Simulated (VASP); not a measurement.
Wanted: the native input for a VASP 6.6.1 run.

| Quantity | Value |
| --- | --- |
| Task | single point |
| Functional | PBE |
| Potentials or basis | VASP PAW PBE potentials, release 64 (Co, Pd, O) |
| Cutoff | 520 eV |
| k mesh | 12 × 12 × 2 |
| Occupations | gaussian, width 0.1 eV |
| Spin | no spin polarisation |
| Hubbard terms | Co d U = 3.32 eV |
| Dipole correction | no |
| Further INCAR settings | ALGO = Normal; EDIFF = 1e-07; NBANDS = 58 |

The structure of CoPdO2 lies in POSCAR:

```
CoPdO2
1.0
    2.9234939785      0.0000000000      0.0000000000
   -1.4617469892      2.5318200532      0.0000000000
    0.0000000000      0.0000000000     17.6192613449
Co Pd O
3 3 6
Direct
    0.6666666667      0.3333333333      0.8333333333
    0.3333333333      0.6666666667      0.1666666667
    0.0000000000      0.0000000000      0.5000000000
    0.0000000000      0.0000000000      0.0000000000
    0.6666666667      0.3333333333      0.3333333333
    0.3333333333      0.6666666667      0.6666666667
    0.3333333333      0.6666666667      0.7789578370
    0.0000000000      0.0000000000      0.8877088297
    0.0000000000      0.0000000000      0.1122911703
    0.6666666667      0.3333333333      0.2210421630
    0.6666666667      0.3333333333      0.4456245037
    0.3333333333      0.6666666667      0.5543754963
```

This cell differs from its parent crystal: biaxial strain in the a-b plane: +2.0 %.

These files were run (other wordings do the same):

INCAR

```
  PREC = Accurate
  ENCUT = 520
  EDIFF = 1E-7
  ISMEAR = 0
  SIGMA = 0.1
  LREAL = False
  LASPH = True
  NELM = 150
  ALGO = Normal
  ISIF = 2
  LWAVE = False
  LCHARG = False
  LMAXMIX = 4
  LDAU = True
  LDAUTYPE = 2
  LDAUL = 2 -1 -1
  LDAUU = 3.32 0 0
  LDAUJ = 0 0 0
  LDAUPRINT = 1
  GGA = PE
  NBANDS = 58
```

KPOINTS

```
regular mesh
0
Gamma
  12 12 2
```

Potentials or basis: VASP PAW PBE potentials, release 64 (Co, Pd, O).

The run is started by

```bash
$ cat potpaw_PBE.64/Co/POTCAR potpaw_PBE.64/Pd/POTCAR potpaw_PBE.64/O/POTCAR > POTCAR
$ mpirun -np 1 vasp_std > vasp.out
```

Results of the run:

The pressure is -4.6 GPa and the largest force is 0.482 eV/Å. The band gap on the k mesh is zero (an odd number of electrons rules out a gap without spin polarisation).

Caveat: the cell differs from its parent crystal (biaxial strain in the a-b plane: +2.0 %); the stress differs along the axes, from -8 to 3 GPa; an odd number of electrons without spin polarisation forces a metal; a magnetic or distorted state may lie lower; the run has no spin polarisation; U without spin polarisation on a metal has little footing.

Wall time 15 min on 1 thread of Intel Xeon 8259CL (shared host), peak memory 0.41 GiB.
